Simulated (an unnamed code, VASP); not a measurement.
# Hf3AlN4 in VASP and in the unnamed code

```
Hf Al N
1.0
     3.44534   -4.87244    0.00000
     3.44534    4.87244    0.00000
     0.00000    0.00000    3.44534
Hf Al N
3 1 4
Cartesian
  0.0000 0.0000 0.0000
  1.7227 2.4362 1.7227
  1.7227 -2.4362 1.7227
  3.4453 0.0000 0.0000
  3.4453 -2.4362 0.0000
  5.1680 0.0000 1.7227
  1.7227 0.0000 1.7227
  3.4453 2.4362 0.0000
```

Alike in both runs: task relaxation of cell and atoms; functional PBE; k mesh 4 × 4 × 6; occupations gaussian, width 0.1 eV; no spin polarisation.

|  | VASP | unnamed code |
| --- | --- | --- |
| version | VASP 6.6.1 | unnamed code |
| potentials or method | VASP PAW PBE potentials, release 64 (Hf_pv, Al, N), cutoff 600 eV | scalar-relativistic, plane waves, PAW |
| valence electrons in the cell | 53 | 101 |

```csv
,VASP,unnamed code,unnamed code less VASP
"gap on the k mesh at the Fermi level, each at its own relaxed structure (eV)",none,none,-
relaxed volume (Å³/atom),10.97,11.07,+0.100
relaxed length of the cell vector where the two differ most in proportion (Å),5.458,5.480,+0.0217
```

A gap of «none» marks a metal or a gap that the smearing closes. VASP's potentials hold 53 valence electrons a cell and the unnamed code's 101, so a difference there can come from the potentials and not from the codes.

Neither program's run includes spin-orbit coupling. Noted on VASP's run: the volume moved by over 15 %.

Run times:

- unnamed code: 96 s of wall time on 1 thread of an Intel Xeon Platinum 8259CL (Skylake/Cascade Lake), started by `dft run input.yaml --threads 1 --pin off --max-ram 2560MiB --backend cpu --events-out ev --progress --plain --runs-dir out`.

Each run was timed once on a shared host, so it is rough. The unnamed code's time covers its whole relaxation, of 7 steps. The unnamed code was a development build.
